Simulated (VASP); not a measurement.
Input of a VASP 6.6.1 run:

INCAR

```
SYSTEM = Ga16AsN15
  PREC = Accurate
  ENCUT = 520
  EDIFF = 1E-6
  ISMEAR = -1
  SIGMA = 0.01
  LREAL = Auto
  LASPH = .TRUE.
  NELM = 200
  ALGO = Normal
  ISIF = 2
  LWAVE = .FALSE.
  LCHARG = .TRUE.
  ISPIN = 2
  MAGMOM = 0 0.01 0 0 0 0.02 0 0 0 0 0 0 0 0.01 0 0 0.19 0.01 0 0.01 0.02 0 0.02 0.02 0 0 0 0.2 0.01 0 0.01 0.21
  LORBIT = 11
  NUPDOWN = 1.0
  GGA = PE
  LELF = .TRUE.
  LVHAR = .TRUE.
  NBANDS = 170
  NELECT = 287.0
  GGA_COMPAT = .FALSE.
```

KPOINTS

```
regular mesh
0
G
  1 1 1
  0 0 0
```

Contents of POSCAR:

```
Ga16AsN15
1.0
    6.4372426918      0.0000000000      0.0000000000
   -3.2186213459      5.5748157015      0.0000000000
    0.0000000000      0.0000000000     10.4870679887
Ga N As
16 15 1
Direct
    0.3301751249      0.1637020166      0.2462988872
    0.1427980777      0.3008796638      0.5143687194
    0.3402320059      0.1673687750      0.7546976662
    0.1614980464      0.3273172384      0.9931136294
    0.3323788444      0.6649019637      0.2072644428
    0.1407949809      0.8565444297      0.5150598948
    0.3340591859      0.6626751337      0.7501736401
    0.1614769426      0.8363556526      0.9931143220
    0.8335808135      0.1637415534      0.2475956888
    0.6648231503      0.3319304118      0.5002248364
    0.8304789550      0.1667081631      0.7557794205
    0.6644699010      0.3329981284      1.0038225852
    0.8335578772      0.6668428186      0.2461405252
    0.6982753177      0.8557629534      0.5146247907
    0.8294778180      0.6567373596      0.7546253473
    0.6698725989      0.8358733692      0.9929519410
    0.3317634231      0.1675986925      0.4377672293
    0.1604931714      0.3217610890      0.1794113013
    0.3367513019      0.1689747992      0.9384232368
    0.1628505643      0.3238909483      0.6972437738
    0.1607875164      0.8364881367      0.1795553652
    0.3311051417      0.6663361040      0.9384409200
    0.1641682383      0.8328701083      0.6953395038
    0.8316893358      0.1664074779      0.4376275990
    0.6657498655      0.3316658243      0.1916571410
    0.8287938773      0.1685325218      0.9393143730
    0.6667080885      0.3303818711      0.6872980543
    0.8294432258      0.6652595564      0.4376878287
    0.6757163280      0.8366740522      0.1793522005
    0.8289306108      0.6611738405      0.9384922652
    0.6731923366      0.8344259365      0.6972667611
    0.3319082316      0.6671745390      0.4251911142
```

Potentials or basis: VASP PAW PBE potentials, release 64 (Ga_d, N, As).

Command:

```bash
$ cat potpaw_PBE.64/Ga_d/POTCAR potpaw_PBE.64/N/POTCAR potpaw_PBE.64/As/POTCAR > POTCAR
$ mpirun -np 1 vasp_gam > vasp.out
```

(1) Predict the largest force.

## Answers

(1) 0.543 eV/Å.

Caveat: the k points lie up to 1.13 Å⁻¹ apart, too coarse for converged energies, forces and pressures; the cell carries a net charge on a neutralising background, which shifts energy and pressure; the total moment is fixed, so each spin has its own Fermi level and the state may be an excited one.

The PBE single point behind this (32 atoms in its input) needed 14 min of wall time on one MPI rank of Intel Xeon 8259CL. The host was shared with other jobs.
